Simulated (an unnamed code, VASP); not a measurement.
FeO in VASP and in the unnamed code

The input INCAR:

```
SYSTEM = FeO
PREC = Accurate
ENCUT = 700
EDIFF = 1E-6
ISMEAR = -1
SIGMA = 0.05
LREAL = .FALSE.
LASPH = .TRUE.
NELM = 200
ALGO = Normal
ISIF = 2
LWAVE = .FALSE.
LCHARG = .FALSE.
ISPIN = 2
MAGMOM = 3 0
LORBIT = 11
NUPDOWN = 3.0
LMAXMIX = 4
GGA = PE
NBANDS = 22
GGA_COMPAT = .FALSE.
```

KPOINTS

```
Automatic mesh
0
G
  9 9 9
  0 0 0
```

The input POSCAR:

```
FeO
1.0
    1.5176821100      0.8762341800      2.5157945800
   -1.5176821100      0.8762341800      2.5157945800
    0.0000000000     -1.7524683500      2.5157945800
Fe O
1 1
Direct
    0.0000000000      0.0000000000      0.0000000000
    0.5000000000      0.5000000000      0.5000000000
```

Contents of input.yaml:

```yaml
crystal:
  lattice:
    - [1.51768211, 0.87623418, 2.51579458]
    - [-1.51768211, 0.87623418, 2.51579458]
    - [0.0, -1.75246835, 2.51579458]
  atoms:
    - { symbol: Fe, position: [0.0, 0.0, 0.0], spin: 3.0 }
    - { symbol: O, position: [0.5, 0.5, 0.5] }
hamiltonian:
  xc: pbe
  pseudopotentials: { kind: paw }
magnetization:
  spin_polarized: true
  initial_magnetization: 3.0
  spin_locking: { lock_magnetization: hard }
kpoints:
  mp_grid: { grid: [9, 9, 9] }
scf:
  occupations: { method: fermi_dirac, width: 0.05 }
  lower_state_search: "off"
output:
  forces: true
  stress: true
  eigenvalues: true
```

Alike in both runs: task single point; functional PBE; k mesh 9 × 9 × 9; occupations fermi-dirac, width 0.05 eV; collinear spin; fixed moment 3 μB.

|  | VASP | unnamed code |
| --- | --- | --- |
| version | VASP 6.6.1 | unnamed code |
| potentials or method | VASP PAW PBE potentials, release 64 (Fe_sv, O) | unnamed-code PAW |
| plane-wave cutoff (eV) | 700 | 420 |
| valence electrons in the cell | 22 | 22 |

```tsv
	VASP	unnamed code	unnamed code less VASP
pressure (GPa)	-12.4	-11.3	+1.12
traceless stress, the component that is largest in VASP (GPa)	0.18	0.20	+0.015
net moment per atom (μB)	1.50	1.50	0.000
size of the moment on the site where the two differ most (μB)	2.75	2.73	-0.024
```

Site moments also hang on the region over which each program counts them. The functional is the same, so the differences come from potentials, cutoffs and numerics.

Cost of the runs:

|  | VASP | unnamed code |
| --- | --- | --- |
| wall time | not given | 2.2 s |
| run on | 1 core | 2 threads |
| processor | Intel Xeon 6975P-C (Granite Rapids) | Arm Neoverse V2 |
| launch command | `mpirun -np 1 vasp_std > vasp.out` | `dft run input.yaml --threads 2 --pin off --max-ram 5632MiB --backend cpu --events-out ev --progress --plain --runs-dir out` |

Each time is that of a single run on a shared host, so it is rough. A run may also have computed things that aren't shown. The unnamed code was a development build.
